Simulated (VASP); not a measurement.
A run of VASP 6.6.1:

Contents of INCAR:

```
SYSTEM = Ta3N
ALGO = Normal
DIPOL = 0.5 0.5 0.363
EDIFF = 1E-7
ENCUT = 520
GGA = PE
IDIPOL = 3
ISIF = 2
ISMEAR = 0
LASPH = .TRUE.
LCHARG = .FALSE.
LDIPOL = .TRUE.
LREAL = .FALSE.
LWAVE = .FALSE.
NBANDS = 27
NELM = 60
PREC = Accurate
SIGMA = 0.1
```

Contents of KPOINTS:

```
k-points
0
G
  10 10 1
  0 0 0
```

POSCAR

```
Ta3N
1.0
    2.8743098524      0.0000000000      0.0000000000
   -0.9581032841      2.7099253172      0.0000000000
    0.0000000000      0.0000000000     20.0266897040
Ta N
3 1
Direct
    0.5000000000      0.5000000000      0.1997334587
    0.0000000000      0.0000000000      0.3127671377
    0.5000000000      0.5000000000      0.4257663064
    0.5000000000      0.5000000000      0.5157237812
```

Potentials or basis: VASP PAW PBE potentials, release 64 (Ta_pv, N).

Command:

```bash
$ cat potpaw_PBE.64/Ta_pv/POTCAR potpaw_PBE.64/N/POTCAR > POTCAR
$ mpirun -np 1 vasp_std > vasp.out
```

Hardware: 1 thread of Intel(R) Xeon(R) 6975P-C (Granite Rapids), with other jobs on the host.

Problem. Estimate the wall time of this run.

Solution. Wall time 6 min on 1 thread of Intel(R) Xeon(R) 6975P-C (Granite Rapids) (shared host), peak memory 0.34 GiB. Counts: scf iterations 31, k points 31.
